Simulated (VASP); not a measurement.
Wanted: the native input for a VASP 6.6.1 run.

```
Task                   : single point
Functional             : PBE
Potentials or basis    : VASP PAW PBE potentials, release 64 (Mn_sv, O)
Cutoff                 : 600 eV
k mesh                 : 6 × 6 × 6
Occupations            : gaussian, width 0.1 eV
Spin                   : collinear spin, ferromagnetic start
Starting moments       : [4.0, 0.0] μB
Dipole correction      : no
Second run             : valence_matched
Further INCAR settings : ALGO = Normal; EDIFF = 1e-06; NBANDS = 22
```

The structure of MnO lies in POSCAR:

```
MnO
1.0
    0.0000000000      2.5443376084      2.5443376084
    2.5443376084      0.0000000000      2.5443376084
    2.5443376084      2.5443376084      0.0000000000
Mn O
1 1
Direct
    0.0000000000      0.0000000000      0.0000000000
    0.7500000000      0.7500000000      0.7500000000
```

The input as run:

INCAR

```
SYSTEM = MnO
  PREC = Accurate
  ENCUT = 600
  EDIFF = 1E-6
  ISMEAR = 0
  SIGMA = 0.1
  LREAL = .FALSE.
  LASPH = .TRUE.
  NELM = 200
  ALGO = Normal
  ISIF = 2
  LWAVE = .FALSE.
  LCHARG = .FALSE.
  ISPIN = 2
  MAGMOM = 4 0
  LORBIT = 11
  LMAXMIX = 4
  GGA = PE
  NBANDS = 22
  GGA_COMPAT = .FALSE.
```

KPOINTS

```
Automatic mesh
0
G
  6 6 6
  0 0 0
```

Potentials or basis: VASP PAW PBE potentials, release 64 (Mn_sv, O).

Launch:

```console
$ cat potpaw_PBE.64/Mn_sv/POTCAR potpaw_PBE.64/O/POTCAR > POTCAR
$ mpirun -np 1 vasp_std > vasp.out
```

Results of the run:

```json
{
  "Pressure": "-14.9 GPa",
  "Band gap on the k mesh": "zero (filled and empty bands touch)",
  "Net moment": "5.00 μB per cell",
  "Site moments": "Mn +4.28; O +0.15 μB",
  "Valence electrons inside the program's atomic spheres": "Mn 12.74; O 4.92"
}
```

Caveat: a cell with one magnetic atom can't hold antiferromagnetic order, which such compounds often take; semilocal functionals often make such compounds metallic where correlation or magnetic order opens a gap, which also shifts bond lengths.

Wall time 46 s on 1 thread of Intel(R) Xeon(R) Platinum 8375C CPU @ 2.90GHz (Ice Lake) (shared host), peak memory 0.19 GiB.
